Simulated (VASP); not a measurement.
# HfB2: single point with PBE

The system is HfB2.

```xyz
3
Lattice="3.1400 0.0000 0.0000 -1.5700 2.7193 0.0000 0.0000 0.0000 3.4800" Properties=species:S:1:pos:R:3 pbc="T T T"
Hf    0.0000    0.0000    0.0000
B     1.5700    0.9064    1.7400
B     0.0000    1.8129    1.7400
```

```json
{
 "Program": "VASP 6.6.1",
 "Task": "single point",
 "Functional": "PBE",
 "Potentials or basis": "VASP PAW PBE potentials, release 64 (Hf_pv, B)",
 "Cutoff": "500 eV",
 "k mesh": "10 × 10 × 8",
 "Occupations": "gaussian, width 0.021 eV",
 "Spin": "no spin polarisation",
 "Dipole correction": "no",
 "Further INCAR settings": "ALGO = Normal; EDIFF = 1e-06; NBANDS = 15"
}
```

```json
{
  "Pressure": "1.0 GPa",
  "Band gap on the k mesh": "zero (bands 8 and 9 overlap by 0.83 eV)"
}
```

Stress tensor (GPa, compression positive):
```
0.72 0.00 0.00
0.00 0.72 0.00
0.00 0.00 1.60
```

Levels at points of the mesh, in eV from the Fermi level:
| k point | band 5 | band 6 | band 7 | band 8 | band 9 | band 10 | band 11 | band 12 |
| --- | --- | --- | --- | --- | --- | --- | --- | --- |
| (0.00, 0.00, 0.00) | -2.84 | -2.73 | -2.73 | -2.62 | 4.19 | 4.19 | 4.82 | 4.82 |
| (0.50, 0.00, 0.00) | -8.89 | -3.97 | -3.27 | -2.70 | 2.27 | 2.89 | 5.74 | 5.88 |
| (0.00, 0.00, 0.50) | -8.21 | -1.03 | -1.03 | 0.48 | 0.48 | 1.16 | 1.16 | 2.40 |
| (0.50, 0.00, 0.50) | -7.35 | -4.80 | -4.55 | -2.51 | 4.17 | 4.32 | 6.41 | 7.36 |

Wall time 20 s on 1 thread of AMD EPYC 7R13 Processor (Zen 3), on a shared host, peak memory 0.13 GiB.

Caveat: spin-orbit coupling is left out, which moves the levels of the heavy elements.
